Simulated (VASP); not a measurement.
B9P8 (a cell with a defect): single point with PBEsol+D3(BJ)

System: B9P8 (a cell with a defect).

```
B P
1.0
     9.04038    0.00000    0.00000
     0.00000    4.52019    0.00000
     0.00000    0.00000    4.52019
B P
9 8
Direct
  0.00341 0.00399 0.99137
  0.49720 0.99788 0.00440
  0.24993 0.51011 0.00197
  0.75322 0.49666 0.00439
  0.24793 0.00748 0.50046
  0.74931 0.00149 0.50067
  0.99960 0.50518 0.49671
  0.42640 0.34995 0.49938
  0.57104 0.64529 0.49661
  0.12686 0.25069 0.24626
  0.62731 0.24402 0.25721
  0.37446 0.74687 0.25185
  0.87454 0.74462 0.24679
  0.37592 0.25456 0.75085
  0.87548 0.25350 0.75029
  0.12551 0.75319 0.75323
  0.62431 0.74891 0.75315
```

```json
{
 "Program": "VASP 6.6.1",
 "Task": "single point",
 "Functional": "PBEsol",
 "Dispersion": "D3(BJ)",
 "Potentials or basis": "VASP PAW PBE potentials, release 64 (B, P)",
 "Cutoff": "420 eV",
 "k mesh": "2 × 2 × 2, shifted",
 "Occupations": "fermi-dirac, width 0.05 eV",
 "Spin": "no spin polarisation"
}
```

The largest force is 41.224 eV/Å and the dispersion energy per atom is -0.258 eV.

Forces in eV/Å, atoms in the order of the input:
```
B    -0.572  -0.148   1.055
B     0.433   0.213  -0.038
B    -0.684  -0.849  -0.333
B     0.109   0.162  -0.379
B     0.152  -0.735  -1.425
B     0.885  -0.127  -1.005
B     0.382  -0.322  -0.046
B    15.375  14.358 -35.453
B   -13.219 -12.982 -29.127
P    -0.784   0.317  -0.414
P    -0.650   0.603   0.395
P     0.018   0.341   1.438
P     0.587   1.130  -0.350
P   -13.825 -13.512  35.951
P     0.117  -0.556   0.336
P    -0.067   0.298   0.004
P    11.745  11.809  29.392
```

Levels at points of the mesh, in eV from the Fermi level:
```csv
k point,band 28,band 29,band 30,band 31,band 32,band 33,band 34,band 35,band 36,band 37
"(0.25, 0.25, 0.25)",-2.39,-1.54,-1.21,-1.04,-0.33,0.21,0.99,1.45,2.71,3.06
```

It took 30 s on 1 thread of Intel Xeon 8481C (shared host), peak memory 0.24 GiB.

Caveat: the k points lie up to 0.70 Å⁻¹ apart; the cell carries a net charge on a neutralising background, which shifts energy and pressure; the cell is charged against a uniform background, so pressure and absolute levels hang on convention; three body term missing; atoms lie so close that the PAW spheres overlap strongly, which falsifies energies and pressures; the PAW data sets were made with another functional, which shifts forces and pressure a little.
